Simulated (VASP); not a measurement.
# MgF2 (fluorite type) (Fm-3m) in VASP: further runs

MgF2 (fluorite type) is run at these levels: PBE; tasks: single point.

Program: VASP 6.6.1. These are calculated values, not measurements. Logs are shortened: lines on timing, memory, paths and dates and some standing lists are left out, and cuts for length are marked.

## (1) The cell of the first run

It takes space group Fm-3m (No. 225, cubic). Conventional cell: a = 4.263 Å, b = 4.263 Å, c = 4.263 Å, α = 90.00°, β = 90.00°, γ = 90.00°. Within 2.4 Å of Mg (site symmetry m-3m) lie 8 F at 1.85 Å. Within 2.4 Å of F (site symmetry -43m) lie 4 Mg at 1.85 Å and 6 F at 2.13 Å.

## (2) Single point, PBE (6.45 Å³/atom)

Input file INCAR:

```
SYSTEM = MgF2
  ALGO = Normal
  EDIFF = 1E-6
  ENCUT = 600
  GGA = PE
  GGA_COMPAT = .FALSE.
  ISIF = 2
  ISMEAR = -1
  LASPH = .TRUE.
  LCHARG = .TRUE.
  LELF = .TRUE.
  LREAL = .FALSE.
  LVHAR = .TRUE.
  LWAVE = .FALSE.
  NBANDS = 15
  NELM = 120
  PREC = Accurate
  SIGMA = 0.08
```

Input file KPOINTS:

```
k-points
0
G
  11 11 11
  0 0 0
```

Input file POSCAR:

```
MgF2
1.0
    0.0000000000      2.1312526067      2.1312526067
    2.1312526067      0.0000000000      2.1312526067
    2.1312526067      2.1312526067      0.0000000000
Mg F
1 2
Direct
    0.0000000000      0.0000000000      0.0000000000
    0.2500000000      0.2500000000      0.2500000000
    0.7500000000      0.7500000000      0.7500000000
```

Potentials or basis: VASP PAW PBE potentials, release 64 (Mg, F).

Started as:

```sh
$ cat potpaw_PBE.64/Mg/POTCAR potpaw_PBE.64/F/POTCAR > POTCAR
$ mpirun -np 1 vasp_std > vasp.out
```

OUTCAR:

```text
SYSTEM = MgF2
   EDIFF = 1E-6
   ENCUT = 600
   GGA = PE
   ISIF = 2
   ISMEAR = -1
   LASPH = .TRUE.
   LREAL = .FALSE.
   NELM = 120
   PREC = Accurate

 ion  position               nearest neighbor table
   1  0.000  0.000  0.000-   3 1.85   3 1.85   3 1.85   2 1.85   2 1.85   2 1.85   3 1.85   2 1.85

   2  0.250  0.250  0.250-   1 1.85   1 1.85   1 1.85   1 1.85
   3  0.750  0.750  0.750-   1 1.85   1 1.85   1 1.85   1 1.85

  LATTYP: Found a face centered cubic cell.
 ALAT       =     4.2625052134

  Lattice vectors:

 A1 = (   0.0000000000,   2.1312526067,   2.1312526067)
 A2 = (   2.1312526067,   0.0000000000,   2.1312526067)
 A3 = (   2.1312526067,   2.1312526067,   0.0000000000)

Analysis of symmetry for initial positions (statically):
=====================================================================
 Subroutine PRICEL returns:
 Original cell was already a primitive cell.

 Routine SETGRP: Setting up the symmetry group for a
 face centered cubic supercell.

 Subroutine GETGRP returns: Found 48 space group operations
 (whereof 48 operations were pure point group operations)
 out of a pool of 48 trial point group operations.

The static configuration has the point symmetry O_h .

Analysis of symmetry for dynamics (positions and initial velocities):
=====================================================================
 Subroutine PRICEL returns:
 Original cell was already a primitive cell.

 Routine SETGRP: Setting up the symmetry group for a
 face centered cubic supercell.

 Subroutine GETGRP returns: Found 48 space group operations
 (whereof 48 operations were pure point group operations)
 out of a pool of 48 trial point group operations.

The dynamic configuration has the point symmetry O_h .

 Subroutine INISYM returns: Found 48 space group operations
 (whereof 48 operations are pure point group operations),
 and found     1 'primitive' translations

----------------------------------------------------------------------------------------

                                     Primitive cell

  volume of cell :      19.3613

  direct lattice vectors                    reciprocal lattice vectors
     0.000000000  2.131252607  2.131252607    -0.234603819  0.234603819  0.234603819
     2.131252607  0.000000000  2.131252607     0.234603819 -0.234603819  0.234603819
     2.131252607  2.131252607  0.000000000     0.234603819  0.234603819 -0.234603819

  length of vectors
     3.014046341  3.014046341  3.014046341     0.406345734  0.406345734  0.406345734

  position of ions in fractional coordinates (direct lattice)
     0.000000000  0.000000000  0.000000000
     0.250000000  0.250000000  0.250000000
     0.750000000  0.750000000  0.750000000

  ion indices of the primitive-cell ions
   primitive index   ion index
                 1           1
                 2           2
                 3           3

----------------------------------------------------------------------------------------

 KPOINTS: k-points

Automatic generation of k-mesh.
 Grid dimensions read from file:
 generate k-points for:   11   11   11

 Generating k-lattice:

  Cartesian coordinates                     Fractional coordinates (reciprocal lattice)
    -0.021327620  0.021327620  0.021327620     0.090909091  0.000000000  0.000000000
     0.021327620 -0.021327620  0.021327620     0.000000000  0.090909091  0.000000000
     0.021327620  0.021327620 -0.021327620     0.000000000  0.000000000  0.090909091

  Length of vectors
     0.036940521  0.036940521  0.036940521

  Shift w.r.t. Gamma in fractional coordinates (k-lattice)
     0.000000000  0.000000000  0.000000000

 Subroutine IBZKPT returns following result:
 ===========================================

 Found     56 irreducible k-points:

 Following reciprocal coordinates:
            Coordinates               Weight
  0.000000  0.000000  0.000000      1.000000
  0.090909  0.000000  0.000000      8.000000
  0.181818  0.000000  0.000000      8.000000
  0.272727  0.000000  0.000000      8.000000
  0.363636  0.000000  0.000000      8.000000
  0.454545  0.000000  0.000000      8.000000
[... 16 lines left out ...]
 -0.272727  0.181818  0.000000     24.000000
 -0.181818  0.181818  0.000000     12.000000
 [... further k-points ...]
   k-points           NKPTS =     56   k-points in BZ     NKDIM =     56   number of bands    NBANDS=     15
   number of dos      NEDOS =    301   number of ions     NIONS =      3
   total plane-waves  NPLWV =  13824
   dimension x,y,z NGX =    24 NGY =   24 NGZ =   24
   dimension x,y,z NGXF=    48 NGYF=   48 NGZF=   48
   ions per type =               1   2
   NGX,Y,Z   is equivalent  to a cutoff of  13.24, 13.24, 13.24 a.u.
   NGXF,Y,Z  is equivalent  to a cutoff of  26.48, 26.48, 26.48 a.u.
 SYSTEM =  MgF2
   PREC   = accura    normal or accurate (medium, high low for compatibility)
   ISTART =      0    job   : 0-new  1-cont  2-samecut
   ICHARG =      2    charge: 1-file 2-atom 10-const
   ISPIN  =      1    spin polarized calculation?
   LNONCOLLINEAR =      F non collinear calculations
   LSORBIT =      F    spin-orbit coupling
   LASPH  =      T    aspherical Exc in radial PAW
   ENCUT  =  600.0 eV  44.10 Ry    6.64 a.u.   6.02  6.02  6.02*2*pi/ulx,y,z
   NELM   =    120;   NELMIN=  2; NELMDL= -5     # of ELM steps
   EDIFF  = 0.1E-05   stopping-criterion for ELM
   LREAL  =      F    real-space projection
   EDIFFG = 0.1E-04   stopping-criterion for IOM
   NSW    =      0    number of steps for IOM
   IBRION =     -1    ionic relax: 0-MD 1-quasi-New 2-CG
   NFREE  =      0    steps in history (QN), initial steepest desc. (CG)
   ISIF   =      2    stress and relaxation
   ISYM   =      2    0-nonsym 1-usesym 2-fastsym
   POTIM  = 0.5000    time-step for ionic-motion
   TEBEG  =    0.0;   TEEND  =   0.0 temperature during run
   PSTRESS=    0.0 pullay stress
   NELECT =      16.0000    total number of electrons
   NUPDOWN=      -1.0000    fix difference up-down
   EMIN   =  10.00;   EMAX   =-10.00  energy-range for DOS
   EFERMI =   0.00;   METHOD = LEGACY
   ISMEAR =    -1;   SIGMA  =   0.08  broadening in eV -4-tet -1-fermi 0-gaus
   EFERMI_NEDOS =   21; number of points for ismear=-14 and -15
   IALGO  =     38    algorithm
   IMIX   =      4    mixing-type and parameters
     AMIX     =   0.40;   BMIX     =  1.00
     AMIX_MAG =   1.60;   BMIX_MAG =  1.00
  volume/ion in A,a.u.               =       6.45        43.55
  Fermi-wavevector in a.u.,A,eV,Ry     =   1.536278  2.903145 32.111804  2.360151
  Thomas-Fermi vector in A             =   2.642949
   LORBIT       =      0    0 simple, 1 ext, 2 COOP (PROOUT), +10 PAW based schemes
   GGA     = PE    functional components
   LHFCALC =     F    Hartree Fock is set to
   AEXX    =    0.0000 exact exchange contribution
   IVDW    =     0    specifies the selected vdW correction
   LEPSILON=     F    determine dielectric tensor
   LRPA    =     F    only Hartree local field effects (RPA)
 non-spin polarized calculation
  energy-cutoff  :      600.00
  volume of cell :       19.36
 maximum number of plane-waves:       660
   NGX = 13   NGY = 13   NGZ = 13

 number of electron      15.9999999 magnetization

 Free energy of the ion-electron system (eV)
  ---------------------------------------------------
  ext. energy  EPLUGINS =         0.00000000
  ---------------------------------------------------
  free energy    TOTEN  =       -11.95326959 eV

  energy without entropy =      -11.95326959  energy(sigma->0) =      -11.95326959

 E-fermi :   6.3320     XC(G=0): -12.5962

 val. band max:        4.6120676496   @ k =  -0.4545   0.4545   0.0000
 cond. band min:      14.7183042056   @ k =   0.0000   0.0000   0.0000
 fundamental gap:     10.1062365560
 Fermi energy:         6.3320147285

 k-point     1 :       0.0000    0.0000    0.0000
  band No.  band energies     occupation
      1     -20.1014      2.00000
      2     -15.3733      2.00000
      3      -0.3418      2.00000
      4      -0.3418      2.00000
      5      -0.3418      2.00000
      6       3.4613      2.00000
      7       3.4613      2.00000
      8       3.4613      2.00000
      9      14.7183      0.00000
     10      22.2956      0.00000
     11      22.2956      0.00000
     12      22.2956      0.00000
     13      25.1332      0.00000
     14      25.1332      0.00000
     15      33.0543      0.00000

 k-point     2 :       0.0909    0.0000    0.0000
  band No.  band energies     occupation
      1     -20.0044      2.00000
      2     -15.4796      2.00000
      3      -0.2925      2.00000
      4      -0.2919      2.00000
      5      -0.2919      2.00000
      6       3.2377      2.00000
      7       3.3396      2.00000
      8       3.3396      2.00000
      9      15.0326      0.00000
     10      22.1618      0.00000
     11      22.4691      0.00000
     12      22.4691      0.00000
     13      25.3787      0.00000
     14      25.3787      0.00000
     15      33.6439      0.00000

 k-point     3 :       0.1818    0.0000    0.0000
  band No.  band energies     occupation
      1     -19.7226      2.00000
      2     -15.7820      2.00000
      3      -0.1661      2.00000
      4      -0.1429      2.00000
      5      -0.1429      2.00000
      6       2.6726      2.00000
      7       3.0022      2.00000
      8       3.0022      2.00000
      9      15.8360      0.00000
     10      21.9482      0.00000
     11      22.9866      0.00000
     12      22.9866      0.00000
     13      26.0227      0.00000
     14      26.0227      0.00000
     15      34.8683      0.00000

 k-point     4 :       0.2727    0.0000    0.0000
  band No.  band energies     occupation
      1     -19.2825      2.00000
      2     -16.2399      2.00000
      3      -0.0013      2.00000
      4       0.1031      2.00000
      5       0.1031      2.00000
      6       1.9790      2.00000
      7       2.5208      2.00000
      8       2.5208      2.00000
      9      16.8323      0.00000
     10      21.9287      0.00000
     11      23.8067      0.00000
     12      23.8067      0.00000
     13      26.8298      0.00000
     14      26.8298      0.00000
     15      34.7094      0.00000
[... 307 lines left out ...]
 k-point    22 :      -0.3636    0.1818    0.0000
  band No.  band energies     occupation
      1     -18.1365      2.00000
      2     -17.2626      2.00000
      3      -1.5017      2.00000
      4      -0.0845      2.00000
      5       0.4712      2.00000
      6       1.7289      2.00000
      7       1.8248      2.00000
      8       3.5649      2.00000
      9      18.1400      0.00000
     10      22.5831      0.00000
     11      25.2955      0.00000
     12      25.6039      0.00000
     13      26.4824      0.00000
     14      28.2238      0.00000
     15      34.6480      0.00000

 k-point    23 :      -0.2727    0.1818    0.0000
  band No.  band energies     occupation
      1     -18.6797      2.00000
      2     -16.7606      2.00000
      3      -1.3691      2.00000
      4       0.4711      2.00000
      5       1.0687      2.00000
      6       1.2302      2.00000
      7       1.2822      2.00000
      8       3.7666      2.00000
      9      17.6701      0.00000
     10      22.0304      0.00000
     11      24.5203      0.00000
     12      25.4276      0.00000
     13      26.5898      0.00000
     14      27.7780      0.00000
     15      34.5601      0.00000

 k-point    24 :      -0.1818    0.1818    0.0000
  band No.  band energies     occupation
      1     -19.1552      2.00000
      2     -16.3251      2.00000
      3      -1.0731      2.00000
      4       0.7314      2.00000
      5       0.7407      2.00000
      6       1.1935      2.00000
      7       1.7512      2.00000
      8       3.7569      2.00000
      9      16.9942      0.00000
     10      21.6408      0.00000
     11      23.6239      0.00000
     12      24.9028      0.00000
     13      26.5495      0.00000
     14      27.1452      0.00000
     15      34.7932      0.00000

 [... further k-points ...]
[... 5 lines left out ...]
  --------------------------------------------------------------------------------------
  -------------------------------------------------------------------------------------
  Total       16.7172690     16.7172690     16.7172690      0.0000000      0.0000000      0.0000000
  in kB     1383.3788569   1383.3788569   1383.3788569      0.0000000      0.0000000      0.0000000
  external PRESSURE =    1383.3788569 kB  Pullay stress =       0.0000000 kB

 VOLUME and BASIS-vectors are now :
 -----------------------------------------------------------------------------
  energy-cutoff  :      600.00
  volume of cell :       19.36
      direct lattice vectors                 reciprocal lattice vectors
     0.000000000  2.131252607  2.131252607    -0.234603819  0.234603819  0.234603819
     2.131252607  0.000000000  2.131252607     0.234603819 -0.234603819  0.234603819
     2.131252607  2.131252607  0.000000000     0.234603819  0.234603819 -0.234603819

 POSITION                                       TOTAL-FORCE (eV/Angst)
 -----------------------------------------------------------------------------------
      0.00000      0.00000      0.00000         0.000000     -0.000000     -0.000000
      1.06563      1.06563      1.06563        -0.000000     -0.000000     -0.000000
      3.19688      3.19688      3.19688         0.000000      0.000000      0.000000
 -----------------------------------------------------------------------------------
    total drift:                                0.000000      0.000000      0.000000

  FREE ENERGIE OF THE ION-ELECTRON SYSTEM (eV)
  ---------------------------------------------------
  free  energy   TOTEN  =       -11.9532695884 eV

  energy  without entropy=      -11.9532695884  energy(sigma->0) =      -11.95326959
```

Run time: 21 s. Hardware: 1 thread of Intel Xeon 8259CL, shared host; peak memory 0.15 GiB.

What came out:

```
Free energy            : -11.9533 eV
Pressure               : 138.3 GPa
Band gap on the k mesh : 10.11 eV (least direct gap 11.26 eV)
```

Levels at points of the mesh, in eV from the valence-band top:
| k point | band 4 | band 5 | band 6 | band 7 | band 8 | band 9 | band 10 | band 11 | band 12 | band 13 |
| --- | --- | --- | --- | --- | --- | --- | --- | --- | --- | --- |
| (0.00, 0.00, 0.00) | -4.95 | -4.95 | -1.15 | -1.15 | -1.15 | 10.11 | 17.68 | 17.68 | 17.68 | 20.52 |

Caveat: the cell stands under pressure; an odd mesh through Γ misses points on the zone boundary, where band edges can lie.

## (3) Single point, PBE (6.45 Å³/atom)

Input file INCAR:

```
ALGO = Normal
EDIFF = 1E-6
ENCUT = 600
GGA = PE
GGA_COMPAT = False
ISIF = 2
ISMEAR = -1
LASPH = True
LCHARG = True
LELF = True
LREAL = False
LVHAR = True
LWAVE = False
NBANDS = 15
NELM = 120
PREC = Accurate
SIGMA = 0.08
```

Input file KPOINTS:

```
k-points
0
Gamma
  11 11 11
```

POSCAR is that of step 2.

Potentials or basis: VASP PAW PBE potentials, release 64 (Mg, F).

Started as:

```sh
$ cat potpaw_PBE.64/Mg/POTCAR potpaw_PBE.64/F/POTCAR > POTCAR
$ mpirun -np 1 vasp_std > vasp.out
```

Run time: 27 s. Hardware: 1 thread of Intel Xeon 8259CL, shared host; peak memory 0.15 GiB.

Results (log left out):

| Item | Value |
| --- | --- |
| Free energy | -11.9533 eV |
| Pressure | 138.3 GPa |
| Band gap on the k mesh | 10.11 eV (least direct gap 11.26 eV) |

Levels at points of the mesh, in eV from the valence-band top:
```tsv
k point	band 5	band 6	band 7	band 8	band 9	band 10	band 11	band 12
(0.00, 0.00, 0.00)	-4.95	-1.15	-1.15	-1.15	10.11	17.68	17.68	17.68
```

Caveat: the cell stands under pressure; an odd mesh through Γ misses points on the zone boundary, where band edges can lie.

## (4) Single point, PBE (7.49 Å³/atom)

This run uses another cell than the first one, of 7.49 Å³/atom.

Input file INCAR:

```
SYSTEM = MgF2
ALGO = Normal ; EDIFF = 1E-6
ENCUT = 600 ; GGA = PE
GGA_COMPAT = .False. ; ISIF = 2
ISMEAR = -1 ; LASPH = .True.
LCHARG = .False. ; LREAL = .False.
LWAVE = .False. ; NBANDS = 15
NELM = 120 ; PREC = Accurate
SIGMA = 0.08
```

Input file KPOINTS:

```
k-points
0
Gamma
  11 11 11
  0 0 0
```

Input file POSCAR:

```
MgF2
1.0
    0.0000000000      2.2401745713      2.2401745713
    2.2401745713      0.0000000000      2.2401745713
    2.2401745713      2.2401745713      0.0000000000
Mg F
1 2
Direct
    0.0000000000      0.0000000000      0.0000000000
    0.2500000000      0.2500000000      0.2500000000
    0.7500000000      0.7500000000      0.7500000000
```

Started as:

```sh
$ cat potpaw_PBE.64/Mg/POTCAR potpaw_PBE.64/F/POTCAR > POTCAR
$ mpirun -np 1 vasp_std > vasp.out
```

Wall time 45 s (1 thread of Intel Xeon 8259CL, shared host); peak memory 0.17 GiB.

The run converged. Its results:

```yaml
Free_energy: -13.9082 eV
Pressure: 67.9 GPa
Band_gap_on_the_k_mesh: 8.71 eV (least direct gap 9.66 eV)
```

Levels at points of the mesh, in eV from the valence-band top:
```
           k point  band 5  band 6  band 7  band 8  band 9  band 10  band 11  band 12
(0.00, 0.00, 0.00)   -4.04   -0.96   -0.96   -0.96    8.71    16.78    16.78    16.78
```

Caveat: the cell stands under pressure; an odd mesh through Γ misses points on the zone boundary, where band edges can lie.

## (5) Single point, PBE (9.16 Å³/atom)

This run uses another cell than the first one, of 9.16 Å³/atom.

Input file INCAR:

```
PREC = Accurate ; ENCUT = 600
EDIFF = 1E-6 ; ISMEAR = -1
SIGMA = 0.08 ; LREAL = False
LASPH = True ; NELM = 120
ALGO = Normal ; ISIF = 2
LWAVE = False ; LCHARG = False
GGA = PE ; NBANDS = 15
GGA_COMPAT = False
```

Input file KPOINTS:

```
regular mesh
0
Gamma
  11 11 11
```

Input file POSCAR:

```
MgF2
1.0
    0.0000000000      2.3951456142      2.3951456142
    2.3951456142      0.0000000000      2.3951456142
    2.3951456142      2.3951456142      0.0000000000
Mg F
1 2
Direct
    0.0000000000      0.0000000000      0.0000000000
    0.2500000000      0.2500000000      0.2500000000
    0.7500000000      0.7500000000      0.7500000000
```

Started as:

```sh
$ cat potpaw_PBE.64/Mg/POTCAR potpaw_PBE.64/F/POTCAR > POTCAR
$ mpirun -np 1 vasp_std > vasp.out
```

Run time: 45 s. Hardware: 1 thread of Intel Xeon 8259CL, shared host; peak memory 0.17 GiB.

It converged, with:

- Free energy: -15.1210 eV
- Pressure: 16.2 GPa
- Band gap on the k mesh: 7.06 eV (least direct gap 7.80 eV)

Levels at points of the mesh, in eV from the valence-band top:
```tsv
k point	band 6	band 7	band 8	band 9	band 10	band 11
(0.00, 0.00, 0.00)	-0.74	-0.74	-0.74	7.06	15.54	15.54
```

Caveat: the cell stands under pressure; an odd mesh through Γ misses points on the zone boundary, where band edges can lie.

## (6) Summary

```csv
cell,gap on the mesh (eV),pressure (GPa)
"a = 3.014 Å, angles 60.0°, 3 atoms",10.11,138.3
"a = 3.168 Å, angles 60.0°, 3 atoms",8.71,67.9
"a = 3.387 Å, angles 60.0°, 3 atoms",7.06,16.2
```

Alike in all rows: task single point; level PBE; potentials or basis VASP PAW PBE potentials, release 64 (Mg, F); no spin polarisation; k mesh 11 × 11 × 11; cutoff (eV) 600; smearing fermi-dirac 0.08 eV.

Caveats: the cell stands under pressure; an odd mesh through Γ misses points on the zone boundary, where band edges can lie.

Absolute energies hang on the potentials; compare differences alone.
